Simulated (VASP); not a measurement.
**Y: single point with BLYP**

The system is Y.

```xyz
2
Lattice="0.0000 3.8403 3.8403 3.8403 0.0000 3.8403 3.8403 3.8403 0.0000" Properties=species:S:1:pos:R:3 pbc="T T T"
Y     0.9601    0.9601    0.9601
Y     6.7205    6.7205    6.7205
```

This isn't the form of Y at room conditions, which is hcp.

```yaml
Program: VASP 6.6.1
Task: single point
Functional: BLYP
Potentials_or_basis: VASP PAW PBE potentials, release 64 (Y_sv)
Cutoff: 520 eV
k_mesh: 8 × 8 × 8
Occupations: fermi-dirac, width 0.1 eV
Spin: no spin polarisation
```

```yaml
Pressure: -0.1 GPa
Band_gap_on_the_k_mesh: zero (bands 11 and 12 overlap by 0.90 eV)
```

Levels at points of the mesh, in eV from the Fermi level:
```csv
k point,band 8,band 9,band 10,band 11,band 12,band 13,band 14,band 15
"(0.00, 0.00, 0.00)",-23.28,-3.30,0.14,0.14,0.30,0.30,0.30,1.56
"(0.50, 0.00, 0.00)",-23.25,-1.88,-0.37,0.15,0.15,0.20,0.39,0.39
"(0.50, 0.50, 0.00)",-23.21,-0.72,-0.72,-0.47,-0.47,0.49,0.49,1.70
```

Wall time 32 s on 1 thread of Intel(R) Xeon(R) 6975P-C (Granite Rapids), with other jobs on the host, peak memory 0.27 GiB.

Caveat: the PAW data sets were made with another functional, which shifts forces and pressure a little.
